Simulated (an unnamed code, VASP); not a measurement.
# GaP: VASP beside the unnamed code

```
CELL_PARAMETERS angstrom
3.89267 0.00000 0.00000
-1.94634 3.37116 0.00000
0.00000 0.00000 25.32966
ATOMIC_POSITIONS crystal
P 0.00000 0.00000 0.29610
P 0.33333 0.66667 0.42158
P 0.66667 0.33333 0.54705
P 0.00000 0.00000 0.67253
Ga 0.33333 0.66667 0.32747
Ga 0.66667 0.33333 0.45295
Ga 0.00000 0.00000 0.57842
Ga 0.33333 0.66667 0.70390
```

Alike in both runs: task single point; functional PBE; k mesh 1 × 1 × 1; occupations gaussian, width 0.05 eV; no spin polarisation.

|  | VASP | unnamed code |
| --- | --- | --- |
| version | VASP 6.6.1 | unnamed code |
| potentials or method | VASP PAW PBE potentials, release 64 (P, Ga_d) | scalar-relativistic, plane waves, PAW |
| plane-wave cutoff (eV) | 520 | 420 |
| valence electrons in the cell | 72 | 72 |

The unnamed code gave:

- gap on the k mesh at the Fermi level (eV): 0.14
- least direct gap on the mesh (eV): 0.14
- rms of the force components (eV/Å): 0.413

**Question.** What did VASP give for the same quantities?

**Answer.** gap on the k mesh at the Fermi level (eV): 0.14; least direct gap on the mesh (eV): 0.14; rms of the force components (eV/Å): 0.414.

The functional is the same, so the differences come from potentials, cutoffs and numerics.

How long it took:

|  | VASP | unnamed code |
| --- | --- | --- |
| wall time | not given | 3.9 s |
| run on | 1 core | 1 thread |
| processor | Intel Xeon 8259CL | Arm Neoverse V1 |
| launch command | `mpirun -np 1 vasp_gam > vasp.out` | `dft run input.yaml --threads 1 --pin off --max-ram 2560MiB --backend cpu --events-out ev --progress --plain --runs-dir out` |

Each run was timed once on a shared host, so it is rough. A time includes anything else that the run computed. The unnamed code was a development build.
